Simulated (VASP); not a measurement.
# FeCl (P1) in VASP: a series of runs, part 2 of 2

VASP 6.6.1. Earlier steps stand in the parts before.

### Step 4. Single point, PBE, collinear spin, antiferromagnetic start

File INCAR:

```
SYSTEM = FeCl
PREC = Accurate
ENCUT = 600
EDIFF = 1E-6
ISMEAR = -1
SIGMA = 0.1
LREAL = .FALSE.
LASPH = .TRUE.
NELM = 200
ALGO = Normal
ISIF = 2
LWAVE = .FALSE.
LCHARG = .FALSE.
ISPIN = 2
MAGMOM = 4 -4 0 0
LORBIT = 11
LMAXMIX = 4
GGA = PE
NBANDS = 27
GGA_COMPAT = .FALSE.
```

File KPOINTS:

```
Automatic mesh
0
G
  1 1 1
  0 0 0
```

File POSCAR:

```
FeCl
1.0
    3.3207490000      0.0000000000      0.0000000000
    0.0000000000      3.3093480000      0.0000000000
    0.0000000000      0.0000000000      4.6953600000
Fe Cl
2 2
Direct
    0.0020984000      0.0004355200      0.0012762900
    0.4974693700      0.4964020300      0.4976650700
    0.4987589300      0.5032110000      0.0030727800
   -0.0008288100      0.0012548600      0.5029625400
```

Potentials or basis: VASP PAW PBE potentials, release 64 (Fe, Cl).

Started as:

```sh
$ cat potpaw_PBE.64/Fe/POTCAR potpaw_PBE.64/Cl/POTCAR > POTCAR
$ mpirun -np 1 vasp_gam > vasp.out
```

OUTCAR:

```text
SYSTEM = FeCl
   PREC = Accurate
   ENCUT = 600
   EDIFF = 1E-6
   ISMEAR = -1
   LREAL = .FALSE.
   LASPH = .TRUE.
   NELM = 200
   ISIF = 2
   ISPIN = 2
   LORBIT = 11
   GGA = PE

 ion  position               nearest neighbor table
   1  0.002  0.000  0.001-   3 2.33   4 2.34   3 2.34   3 2.35   4 2.36   3 2.36
   2  0.497  0.496  0.498-   3 2.32   4 2.33   4 2.34   4 2.35   4 2.36   3 2.37
   3  0.499  0.503  0.003-   2 2.32   1 2.33   1 2.34   1 2.35   1 2.36   2 2.37
   4  0.999  0.001  0.503-   2 2.33   2 2.34   1 2.34   2 2.35   1 2.36   2 2.36

  LATTYP: Found a simple orthorhombic cell.
 ALAT       =     3.3093480000
 B/A-ratio  =     1.0034450895
 C/A-ratio  =     1.4188172413

  Lattice vectors:

 A1 = (   0.0000000000,  -3.3093480000,   0.0000000000)
 A2 = (   3.3207490000,   0.0000000000,   0.0000000000)
 A3 = (   0.0000000000,   0.0000000000,   4.6953600000)

Analysis of symmetry for initial positions (statically):
=====================================================================
 Subroutine PRICEL returns:
 Original cell was already a primitive cell.

 Routine SETGRP: Setting up the symmetry group for a
 simple orthorhombic supercell.

 Subroutine GETGRP returns: Found  1 space group operations
 (whereof  1 operations were pure point group operations)
 out of a pool of  8 trial point group operations.

The static configuration has the point symmetry C_1 .

Analysis of symmetry for dynamics (positions and initial velocities):
=====================================================================
 Subroutine PRICEL returns:
 Original cell was already a primitive cell.

 Routine SETGRP: Setting up the symmetry group for a
 simple orthorhombic supercell.

 Subroutine GETGRP returns: Found  1 space group operations
 (whereof  1 operations were pure point group operations)
 out of a pool of  8 trial point group operations.

The dynamic configuration has the point symmetry C_1 .

Analysis of structural, dynamic, and magnetic symmetry:
[... 143 lines left out ...]
 val. band max:        7.1466659266   @ k =   0.0000   0.0000   0.0000
 cond. band min:       7.6327876474   @ k =   0.0000   0.0000   0.0000
 fundamental gap:      0.4861217207
 Fermi energy:         7.3793132109

 spin component 1

 k-point     1 :       0.0000    0.0000    0.0000
  band No.  band energies     occupation
      1     -10.2221      1.00000
      2      -8.4946      1.00000
      3       0.0914      1.00000
      4       3.0850      1.00000
      5       3.1491      1.00000
      6       4.3526      1.00000
[... 19 lines left out ...]
     26      20.6156      0.00000
     27      22.3484      0.00000
 Fermi energy:         7.3793132109

 spin component 2

 k-point     1 :       0.0000    0.0000    0.0000
  band No.  band energies     occupation
      1     -10.2229      1.00000
      2      -8.4954      1.00000
      3       0.0906      1.00000
      4       3.0839      1.00000
      5       3.1483      1.00000
      6       4.3398      1.00000
[... 19 lines left out ...]
     26      20.6146      0.00000
     27      22.3478      0.00000

------------------------ aborting loop because EDIFF is reached ----------------------------------------

  FORCE on cell =-STRESS in cart. coord.  units (eV):
  Direction    XX          YY          ZZ          XY          YZ          ZX
  --------------------------------------------------------------------------------------
  -------------------------------------------------------------------------------------
  Total       10.4470294     10.3610597      7.5083845      0.0065245     -0.0011743      0.0081008
  in kB      324.3814528    321.7120835    233.1361931      0.2025872     -0.0364610      0.2515318
  external PRESSURE =     293.0765765 kB  Pullay stress =       0.0000000 kB

 VOLUME and BASIS-vectors are now :
 -----------------------------------------------------------------------------
  energy-cutoff  :      600.00
  volume of cell :       51.60
      direct lattice vectors                 reciprocal lattice vectors
     3.320749000  0.000000000  0.000000000     0.301136882  0.000000000  0.000000000
     0.000000000  3.309348000  0.000000000     0.000000000  0.302174326  0.000000000
     0.000000000  0.000000000  4.695360000     0.000000000  0.000000000  0.212976215

 POSITION                                       TOTAL-FORCE (eV/Angst)
 -----------------------------------------------------------------------------------
      0.00697      0.00144      0.00599        -0.077313      0.167423      0.276999
      1.65197      1.64277      2.33672         0.045537      0.167132      0.170773
      1.65625      1.66530      0.01443         0.047821     -0.156578     -0.176521
      3.31800      0.00415      2.36159        -0.016044     -0.177977     -0.271251
 -----------------------------------------------------------------------------------
    total drift:                                0.000078     -0.000051     -0.000247

  FREE ENERGIE OF THE ION-ELECTRON SYSTEM (eV)
  ---------------------------------------------------
  free  energy   TOTEN  =       -14.9772265997 eV

  energy  without entropy=      -14.8499920165  energy(sigma->0) =      -14.91360931

 total charge

# of ion       s       p       d       tot
------------------------------------------
    1        0.119   0.508   6.244   6.871
    2        0.119   0.508   6.244   6.871
    3        1.452   3.929   0.000   5.381
    4        1.452   3.929   0.000   5.381
--------------------------------------------------
tot          3.143   8.874  12.488  24.504

 magnetization (x)

# of ion       s       p       d       tot
------------------------------------------
    1        0.005   0.027   2.569   2.602
    2       -0.005  -0.027  -2.570  -2.602
    3       -0.004  -0.007   0.000  -0.011
    4        0.004   0.006   0.000   0.010
--------------------------------------------------
tot          0.000  -0.002  -0.000  -0.002
```

Run time: 67 s. Hardware: 1 thread of AMD EPYC 7R13, shared host; peak memory 0.16 GiB.

What came out:

```
Free energy                                           : -14.9772 eV
Pressure                                              : 29.3 GPa
Largest force                                         : 0.333 eV/Å
Band gap on the k mesh                                : 0.49 eV
Net moment                                            : 0.00 μB per cell
Site moments                                          : Fe +2.60, -2.60; Cl -0.01, +0.01 μB
Valence electrons inside the program's atomic spheres : Fe 6.87; Cl 5.38
```

Forces on the atoms (eV/Å):
```
Fe  -0.077  0.167  0.277
Fe   0.046  0.167  0.171
Cl   0.048 -0.157 -0.177
Cl  -0.016 -0.178 -0.271
```

Caveat: the k points lie up to 1.90 Å⁻¹ apart. A k mesh can miss the band edges.
